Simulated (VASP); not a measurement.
Set up this calculation in VASP 6.6.1, as the native input.

```
Task                   : single point
Functional             : PBE
Dispersion             : D3(BJ)
Potentials or basis    : VASP PAW PBE potentials, release 64 (La, S, I)
Cutoff                 : 400 eV
k mesh                 : 6 × 6 × 1
Occupations            : gaussian, width 0.02 eV
Spin                   : no spin polarisation
Dipole correction      : yes
Further INCAR settings : ALGO = Normal; EDIFF = 1e-06; NBANDS = 19; NELMDL = -8
```

The structure of LaSI lies in POSCAR:

```
LaSI
1.0
    4.3397811768      0.0000000000      0.0000000000
   -2.1698905884      3.8350619857      0.0000000000
    0.0000000000      0.0000000000     32.0000000000
La S I
1 1 1
Direct
    0.0004883444      0.0009766888      0.5107860771
    0.3311401736      0.6622803473      0.5454503499
    0.6683714819      0.3367429639      0.4437635730
```

This cell differs from its parent crystal: strain along x -0.020, then relaxed in part.

The input as run:

INCAR

```
SYSTEM = LaSI
  PREC = Accurate
  ENCUT = 400
  EDIFF = 1E-6
  ISMEAR = 0
  SIGMA = 0.02
  LREAL = .False.
  LASPH = .True.
  NELM = 200
  ALGO = Normal
  ISIF = 2
  LWAVE = .False.
  LCHARG = .False.
  LDIPOL = .True.
  IDIPOL = 3
  DIPOL = 0.5 0.5 0.500
  GGA = PE
  IVDW = 12
  NBANDS = 19
  GGA_COMPAT = .False.
  LMAXMIX = 6
  NELMDL = -8
```

KPOINTS

```
Automatic mesh
0
Gamma
  6 6 1
  0 0 0
```

Potentials or basis: VASP PAW PBE potentials, release 64 (La, S, I).

Launch:

```sh
$ cat potpaw_PBE.64/La/POTCAR potpaw_PBE.64/S/POTCAR potpaw_PBE.64/I/POTCAR > POTCAR
$ mpirun -np 1 vasp_std > vasp.out
```

Results of the run:

```
Largest force              : 0.007 eV/Å
Band gap on the k mesh     : 3.25 eV (least direct gap 3.48 eV)
Dispersion energy per atom : -0.209 eV
```

Caveat: the cell differs from its parent crystal (strain along x -0.020, then relaxed in part); spin-orbit coupling is left out, which moves the levels of the heavy elements.

Wall time 4.2 min on 1 thread of Intel Xeon 8481C, on a shared host, peak memory 0.53 GiB.
